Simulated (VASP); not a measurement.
Set up this calculation in VASP 6.6.1, as the native input.

```
Task                   : single point
Functional             : PBE
Dispersion             : D3(BJ)
Potentials or basis    : VASP PAW PBE potentials, release 64 (Se, Zr_sv)
Cutoff                 : 400 eV
k mesh                 : 12 × 12 × 1
Occupations            : gaussian, width 0.02 eV
Spin                   : no spin polarisation
Dipole correction      : yes
Further INCAR settings : ALGO = Normal; EDIFF = 1e-06; NBANDS = 19; NELMDL = -8
```

The structure of ZrSe2 lies in POSCAR:

```
ZrSe2
1.0
    3.5290000000      0.0000000000      0.0000000000
   -1.7645000000      3.0562036500      0.0000000000
    0.0000000000      0.0000000000     32.3926861779
Se Zr
2 1
Direct
    0.6666666667      0.3333333333      0.4469633364
    0.3333333333      0.6666666667      0.5530366636
    0.0000000000      0.0000000000      0.5000000000
```

One way to write it, as run:

INCAR

```
  PREC = Accurate
  ENCUT = 400
  EDIFF = 1E-6
  ISMEAR = 0
  SIGMA = 0.02
  LREAL = F
  LASPH = T
  NELM = 120
  ALGO = Normal
  ISIF = 2
  LWAVE = F
  LCHARG = T
  LDIPOL = T
  IDIPOL = 3
  DIPOL = 0.5 0.5 0.500
  GGA = PE
  IVDW = 12
  LELF = T
  LVHAR = T
  LVACPOTAV = T
  NBANDS = 19
  GGA_COMPAT = F
  NELMDL = -8
```

KPOINTS

```
Automatic mesh
0
Gamma
  12 12 1
```

Potentials or basis: VASP PAW PBE potentials, release 64 (Se, Zr_sv).

Run with:

```console
$ cat potpaw_PBE.64/Se/POTCAR potpaw_PBE.64/Zr_sv/POTCAR > POTCAR
$ mpirun -np 1 vasp_std > vasp.out
```

Results of the run:

```json
{
 "Largest force": "0.129 eV/Å",
 "Band gap on the k mesh": "zero (bands 12 and 13 overlap by 0.56 eV)",
 "Dispersion energy per atom": "-0.303 eV"
}
```

Run time: 100 s on 1 thread of Intel Xeon 8481C, on a shared host, peak memory 0.39 GiB.
